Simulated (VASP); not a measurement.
Wanted: the native input for a VASP 6.6.1 run.

```yaml
Task: single point
Functional: PBE
Potentials_or_basis: VASP PAW PBE potentials, release 64 (Al, N, C)
Cutoff: 520 eV
k_mesh: 2 × 2 × 2, shifted
Occupations: fermi-dirac, width 0.01 eV
Spin: no spin polarisation
Dipole_correction: no
Further_INCAR_settings: LREAL = Auto; ALGO = Normal; EDIFF = 1e-06; NBANDS = 88; ISYM = -1
```

The structure of Al16CN16 (a cell with a defect) lies in POSCAR:

```
Al16CN16
1.0
    6.2595139100      0.0000000600      0.0000000000
   -3.1297570100      5.4208980300      0.0000000000
    0.0000000000      0.0000000000     10.0348065900
Al N C
16 16 1
Direct
    0.2896716800      0.1577540600      0.2541128400
    0.1719833500      0.3251365200      0.4998092500
    0.3331994400      0.1589893400      0.7502234900
    0.1796156100      0.3525889500      0.9936734700
    0.3399483300      0.6884607500      0.2495591900
    0.1707015700      0.8131408500      0.5060078100
    0.3441005900      0.6668142600      0.7490577500
    0.1691706300      0.8393773000      0.9987604800
    0.8534332600      0.2294950100      0.2231682600
    0.6536089800      0.2899016300      0.5040811400
    0.8365879500      0.1598882900      0.7516694200
    0.6628370600      0.3479889600      0.9993213900
    0.8432677400      0.6758406800      0.2694656700
    0.6734461800      0.7940628000      0.4954029700
    0.8364771000      0.6569338600      0.7471854500
    0.6807827600      0.8531117400      0.9998948800
    0.3262869400      0.1474817500      0.4440702500
    0.1851737000      0.3711918200      0.1786756200
    0.3316971100      0.1736514300      0.9382183400
    0.1699261100      0.3282449800      0.6888008500
    0.3400939800      0.6565119800      0.4394101700
    0.1621926500      0.8338384200      0.1865847000
    0.3479901800      0.6859403600      0.9376115600
    0.1734072000      0.8255936500      0.6936116600
    0.8337905500      0.1477582500      0.4259792400
    0.6504576100      0.3565256400      0.1899330100
    0.8402999400      0.1862417000      0.9408458900
    0.6655208300      0.3151795300      0.6932319500
    0.8402772700      0.6129409400      0.4583982100
    0.6675444400      0.8803533100      0.1899513900
    0.8355119500      0.6788402300      0.9373894700
    0.6763414600      0.8269485600      0.6860909300
   -0.1501244300     -0.0334221800      0.3271328500
```

The input as run:

INCAR

```
ALGO = Normal
EDIFF = 1E-6
ENCUT = 520
GGA = PE
GGA_COMPAT = False
ISIF = 2
ISMEAR = -1
ISYM = -1
LASPH = True
LCHARG = False
LREAL = Auto
LWAVE = False
NBANDS = 88
NELM = 120
PREC = Accurate
SIGMA = 0.01
```

KPOINTS

```
explicit points
4
Reciprocal
  0.25000000   0.25000000   0.25000000 2
  0.25000000   0.25000000   0.75000000 2
  0.25000000   0.75000000   0.25000000 2
  0.25000000   0.75000000   0.75000000 2
```

Potentials or basis: VASP PAW PBE potentials, release 64 (Al, N, C).

The run is started by

```sh
$ cat potpaw_PBE.64/Al/POTCAR potpaw_PBE.64/N/POTCAR potpaw_PBE.64/C/POTCAR > POTCAR
$ mpirun -np 1 vasp_std > vasp.out
```

Results of the run:

```
Pressure               : 3.7 GPa
Largest force          : 0.381 eV/Å
Band gap on the k mesh : 2.57 eV
```

It took 4.4 min on 1 thread of Intel(R) Xeon(R) Platinum 8488C (Sapphire Rapids), on a shared host, peak memory 0.45 GiB.
